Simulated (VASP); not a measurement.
# Ti3C in VASP: relaxation of the atoms with PBE

Aim: the relaxation of the atoms of Ti3C with PBE.

Program: VASP 6.6.1. These are calculated values, not measurements. Logs are shortened: lines on timing, memory, paths and dates and some standing lists are left out, and cuts for length are marked.

### 1 The cell of the first run

The cell holds a slab with vacuum, 4 atoms: a = 2.908 Å, b = 2.908 Å, c = 19.306 Å, α = 90.00°, β = 90.00°, γ = 90.00°.

### 2 Relaxation of the atoms, PBE

Input file INCAR:

```
ALGO     = Normal         # electronic algorithm
DIPOL    = 0.5 0.5 0.355
EDIFF    = 1E-7           # SCF threshold, eV
EDIFFG   = -0.025         # ionic threshold
ENCUT    = 520            # plane-wave cutoff, eV
GGA      = PE             # functional
IBRION   = 2              # ionic algorithm
IDIPOL   = 3            
ISIF     = 2              # what is computed and relaxed
ISMEAR   = 0              # smearing method
LASPH    = T              # aspherical terms in the spheres
LCHARG   = F              # write CHGCAR
LDIPOL   = T            
LREAL    = F              # projectors in reciprocal space
LWAVE    = F              # write WAVECAR
NELM     = 60             # most SCF steps
NSW      = 36             # ionic steps
PREC     = Accurate       # precision mode
SIGMA    = 0.1            # smearing width, eV
```

Input file KPOINTS:

```
k-points
0
Gamma
  9 9 1
```

Input file POSCAR:

```
Ti3C
1.0
    2.9075446952      0.0000000000      0.0000000000
    0.0000000000      2.9075446952      0.0000000000
    0.0000000000      0.0000000000     19.3059824261
Ti C
3 1
Selective dynamics
Direct
    0.5000000000      0.5000000000      0.2071896634  F F F
    0.0000000000      0.0000000000      0.3057583540  F F F
    0.5000000000      0.5000000000      0.4043297178  F F F
    0.5000000000      0.6666666667      0.5026218161  F F T
```

Potentials or basis: VASP PAW PBE potentials, release 64 (Ti_sv, C).

On the command line:

```console
cat potpaw_PBE.64/Ti_sv/POTCAR potpaw_PBE.64/C/POTCAR > POTCAR
mpirun -np 1 vasp_std > vasp.out
```

OUTCAR:

```text
EDIFF = 1E-7
   EDIFFG = -0.025
   ENCUT = 520
   GGA = PE
   IBRION = 2
   ISIF = 2
   ISMEAR = 0
   LASPH = T
   LREAL = F
   NELM = 60
   NSW = 36
   PREC = Accurate

 ion  position               nearest neighbor table
   1  0.500  0.500  0.207-   2 2.80   2 2.80   2 2.80   2 2.80
   2  0.000  0.000  0.306-   1 2.80   1 2.80   1 2.80   1 2.80   3 2.80   3 2.80   3 2.80   3 2.80

   3  0.500  0.500  0.404-   4 1.96   2 2.80   2 2.80   2 2.80   2 2.80
   4  0.500  0.667  0.503-   3 1.96

  LATTYP: Found a simple tetragonal cell.
 ALAT       =     2.9075446952
 C/A-ratio  =     6.6399606713

  Lattice vectors:

 A1 = (   2.9075446952,   0.0000000000,   0.0000000000)
 A2 = (   0.0000000000,   2.9075446952,   0.0000000000)
 A3 = (   0.0000000000,   0.0000000000,  19.3059824261)

Analysis of symmetry for initial positions (statically):
=====================================================================
 Subroutine PRICEL returns:
 Original cell was already a primitive cell.

 Routine SETGRP: Setting up the symmetry group for a
 simple tetragonal supercell.

 Subroutine GETGRP returns: Found  2 space group operations
 (whereof  2 operations were pure point group operations)
 out of a pool of 16 trial point group operations.

The static configuration has the point symmetry C_1h.

Analysis of symmetry for dynamics (positions and initial velocities):
=====================================================================
 Subroutine PRICEL returns:
 Original cell was already a primitive cell.

 Routine SETGRP: Setting up the symmetry group for a
 simple tetragonal supercell.

 Subroutine GETGRP returns: Found  2 space group operations
 (whereof  2 operations were pure point group operations)
 out of a pool of 16 trial point group operations.

The dynamic configuration has the point symmetry C_1h.

Analysis of constrained symmetry for selective dynamics:
=====================================================================
 Subroutine PRICEL returns:
 Original cell was already a primitive cell.

 Routine SETGRP: Setting up the symmetry group for a
 simple tetragonal supercell.

 Subroutine GETGRP returns: Found  2 space group operations
 (whereof  2 operations were pure point group operations)
 out of a pool of 16 trial point group operations.

The constrained configuration has the point symmetry C_1h.

 Subroutine INISYM returns: Found  2 space group operations
 (whereof  2 operations are pure point group operations),
 and found     1 'primitive' translations

----------------------------------------------------------------------------------------

                                     Primitive cell

  volume of cell :     163.2092

  direct lattice vectors                    reciprocal lattice vectors
     2.907544695  0.000000000  0.000000000     0.343932804  0.000000000  0.000000000
     0.000000000  2.907544695  0.000000000     0.000000000  0.343932804  0.000000000
     0.000000000  0.000000000 19.305982426     0.000000000  0.000000000  0.051797416

  length of vectors
     2.907544695  2.907544695 19.305982426     0.343932804  0.343932804  0.051797416

  position of ions in fractional coordinates (direct lattice)
     0.500000000  0.500000000  0.207189663
     0.000000000  0.000000000  0.305758354
     0.500000000  0.500000000  0.404329718
     0.500000000  0.666666667  0.502621816

  ion indices of the primitive-cell ions
   primitive index   ion index
                 1           1
                 2           2
                 3           3
                 4           4

----------------------------------------------------------------------------------------

 KPOINTS: k-points

Automatic generation of k-mesh.
 Grid dimensions read from file:
 generate k-points for:    9    9    1

 Generating k-lattice:

  Cartesian coordinates                     Fractional coordinates (reciprocal lattice)
     0.038214756  0.000000000  0.000000000     0.111111111  0.000000000  0.000000000
     0.000000000  0.038214756  0.000000000     0.000000000  0.111111111  0.000000000
     0.000000000  0.000000000  0.051797416     0.000000000  0.000000000  1.000000000

  Length of vectors
     0.038214756  0.038214756  0.051797416

  Shift w.r.t. Gamma in fractional coordinates (k-lattice)
     0.000000000  0.000000000  0.000000000

 Subroutine IBZKPT returns following result:
 ===========================================

 Found     25 irreducible k-points:

 Following reciprocal coordinates:
            Coordinates               Weight
  0.000000  0.000000  0.000000      1.000000
  0.111111  0.000000  0.000000      2.000000
  0.000000  0.111111  0.000000      2.000000
  0.222222  0.000000  0.000000      2.000000
  0.000000  0.222222  0.000000      2.000000
  0.333333  0.000000  0.000000      2.000000
[... 16 lines left out ...]
  0.444444  0.333333  0.000000      4.000000
 -0.333333  0.444444  0.000000      4.000000
   k-points           NKPTS =     25   k-points in BZ     NKDIM =     25   number of bands    NBANDS=     24
   number of dos      NEDOS =    301   number of ions     NIONS =      4
   total plane-waves  NPLWV =  82944
   dimension x,y,z NGX =    24 NGY =   24 NGZ =  144
   dimension x,y,z NGXF=    48 NGYF=   48 NGZF=  288
   ions per type =               3   1
   NGX,Y,Z   is equivalent  to a cutoff of  13.72, 13.72, 12.40 a.u.
   NGXF,Y,Z  is equivalent  to a cutoff of  27.45, 27.45, 24.80 a.u.
 SYSTEM =  unknown system
   PREC   = accura    normal or accurate (medium, high low for compatibility)
   ISTART =      0    job   : 0-new  1-cont  2-samecut
   ICHARG =      2    charge: 1-file 2-atom 10-const
   ISPIN  =      1    spin polarized calculation?
   LNONCOLLINEAR =      F non collinear calculations
   LSORBIT =      F    spin-orbit coupling
   LASPH  =      T    aspherical Exc in radial PAW
   ENCUT  =  520.0 eV  38.22 Ry    6.18 a.u.   5.41  5.41 35.90*2*pi/ulx,y,z
   NELM   =     60;   NELMIN=  2; NELMDL= -5     # of ELM steps
   EDIFF  = 0.1E-06   stopping-criterion for ELM
   LREAL  =      F    real-space projection
   EDIFFG = -.3E-01   stopping-criterion for IOM
   NSW    =     36    number of steps for IOM
   IBRION =      2    ionic relax: 0-MD 1-quasi-New 2-CG
   NFREE  =      1    steps in history (QN), initial steepest desc. (CG)
   ISIF   =      2    stress and relaxation
   ISYM   =      2    0-nonsym 1-usesym 2-fastsym
   POTIM  = 0.5000    time-step for ionic-motion
   TEBEG  =    0.0;   TEEND  =   0.0 temperature during run
   PSTRESS=    0.0 pullay stress
   NELECT =      40.0000    total number of electrons
   NUPDOWN=      -1.0000    fix difference up-down
   EMIN   =  10.00;   EMAX   =-10.00  energy-range for DOS
   EFERMI =   0.00;   METHOD = LEGACY
   ISMEAR =     0;   SIGMA  =   0.10  broadening in eV -4-tet -1-fermi 0-gaus
   EFERMI_NEDOS =   21; number of points for ismear=-14 and -15
   IALGO  =     38    algorithm
   IMIX   =      4    mixing-type and parameters
     AMIX     =   0.40;   BMIX     =  1.00
     AMIX_MAG =   1.60;   BMIX_MAG =  1.00
  volume/ion in A,a.u.               =      40.80       275.35
  Fermi-wavevector in a.u.,A,eV,Ry     =   1.024503  1.936030 14.280764  1.049607
  Thomas-Fermi vector in A             =   2.158294
   LORBIT       =      0    0 simple, 1 ext, 2 COOP (PROOUT), +10 PAW based schemes
   GGA     = PE    functional components
   LHFCALC =     F    Hartree Fock is set to
   AEXX    =    0.0000 exact exchange contribution
   IVDW    =     0    specifies the selected vdW correction
   LEPSILON=     F    determine dielectric tensor
   LRPA    =     F    only Hartree local field effects (RPA)
 conjugate gradient relaxation of ions
 non-spin polarized calculation
 Gauss-broadening in eV      SIGMA  =   0.10
  energy-cutoff  :      520.00
  volume of cell :      163.21
 maximum number of plane-waves:      4439
 NGX is ok and might be reduce to    24

--------------------------------------- Ionic step        1  -------------------------------------------

 number of electron      40.0000014 magnetization

 Free energy of the ion-electron system (eV)
  ---------------------------------------------------
  ext. energy  EPLUGINS =         0.00000000
  ---------------------------------------------------
  free energy    TOTEN  =       -26.39744253 eV

  energy without entropy =      -26.35174589  energy(sigma->0) =      -26.37459421

------------------------ aborting loop because EDIFF is reached ----------------------------------------

  FORCE on cell =-STRESS in cart. coord.  units (eV):
  Direction    XX          YY          ZZ          XY          YZ          ZX
  --------------------------------------------------------------------------------------
  -------------------------------------------------------------------------------------
  Total       -1.4680643     -2.2384894      0.7707676      0.0000000      0.6746480      0.0000000
  in kB      -14.4115586    -21.9745968      7.5664005      0.0000000      6.6228224      0.0000000
  external PRESSURE =      -9.6065850 kB  Pullay stress =       0.0000000 kB
[... 61 lines left out ...]
  energy  without entropy=      -26.3641017959  energy(sigma->0) =      -26.38645187

--------------------------------------- Ionic step        3  -------------------------------------------

 number of electron      40.0000014 magnetization

 dipolmoment           0.000000      0.000000      0.147944 electrons x Angstroem

 Free energy of the ion-electron system (eV)
  ---------------------------------------------------
  ext. energy  EPLUGINS =         0.00000000
  ---------------------------------------------------
  free energy    TOTEN  =       -26.41388826 eV

  energy without entropy =      -26.37051393  energy(sigma->0) =      -26.39220109

 E-fermi :  -0.5711     XC(G=0):  -5.2912

 val. band max:       -0.5725598627   @ k =   0.0000   0.3333   0.0000
 cond. band min:      -0.5607885179   @ k =   0.0000   0.1111   0.0000
 fundamental gap:      0.0117713447
 Fermi energy:        -0.5710981585

 k-point     1 :       0.0000    0.0000    0.0000
  band No.  band energies     occupation
      1     -57.4228      2.00000
      2     -57.0282      2.00000
      3     -56.7208      2.00000
      4     -33.8498      2.00000
      5     -33.4541      2.00000
      6     -33.4439      2.00000
[... 637 lines left out ...]
     23       0.0918      0.00000
     24       1.0903      0.00000

 [... further k-points ...]

------------------------ aborting loop because EDIFF is reached ----------------------------------------

 vacuum level on the upper side and lower side of the slab       (xc-potential included)         1.384        -1.769

  FORCE on cell =-STRESS in cart. coord.  units (eV):
  Direction    XX          YY          ZZ          XY          YZ          ZX
  --------------------------------------------------------------------------------------
  -------------------------------------------------------------------------------------
  Total       -1.2618647     -1.9766575      1.8917916      0.0000000      1.0093739      0.0000000
  in kB      -12.3873573    -19.4042698     18.5711661      0.0000000      9.9087292      0.0000000
  external PRESSURE =      -4.4068204 kB  Pullay stress =       0.0000000 kB

 VOLUME and BASIS-vectors are now :
 -----------------------------------------------------------------------------
  energy-cutoff  :      520.00
  volume of cell :      163.21
      direct lattice vectors                 reciprocal lattice vectors
     2.907544695  0.000000000  0.000000000     0.343932804  0.000000000  0.000000000
     0.000000000  2.907544695  0.000000000     0.000000000  0.343932804  0.000000000
     0.000000000  0.000000000 19.305982426     0.000000000  0.000000000  0.051797416
[... 10 lines left out ...]
  FREE ENERGIE OF THE ION-ELECTRON SYSTEM (eV)
  ---------------------------------------------------
  free  energy   TOTEN  =       -26.4138882551 eV

  energy  without entropy=      -26.3705139283  energy(sigma->0) =      -26.39220109

 reached required accuracy - stopping structural energy minimisation

 vacuum level on the upper side and lower side of the slab         6.279         3.033
```

It took 7.2 min on 1 thread of Intel Xeon (Emerald Rapids), shared host; peak memory 0.33 GiB.

What came out:

* Free energy: -26.4139 eV
* Energy gained by relaxing: 4.1 meV/atom
* Ionic steps: 3
* Band gap on the k mesh: zero (bands 20 and 21 overlap by 0.35 eV)

Step by step:
```tsv
step	energy change (eV)	largest force on free atoms (eV/Å)	pressure (GPa)
1	0.0000	0.5442	-0.96
2	-0.0114	0.3161	-0.74
3	-0.0164	0.0041	-0.44
```

Final structure:
```yaml
crystal:
  lattice:
    - [2.90754, 0.00000, 0.00000]
    - [0.00000, 2.90754, 0.00000]
    - [0.00000, 0.00000, 19.30598]
  atoms:
    - { symbol: Ti, position: [0.50000, 0.50000, 0.20719] }
    - { symbol: Ti, position: [0.00000, 0.00000, 0.30576] }
    - { symbol: Ti, position: [0.50000, 0.50000, 0.40433] }
    - { symbol: C, position: [0.50000, 0.66667, 0.49962] }
```

Levels at points of the mesh, in eV from the Fermi level:
```csv
k point,band 17,band 18,band 19,band 20,band 21,band 22,band 23,band 24
"(0.00, 0.00, 0.00)",-1.61,-0.76,-0.46,-0.01,0.75,0.90,1.09,1.52
```
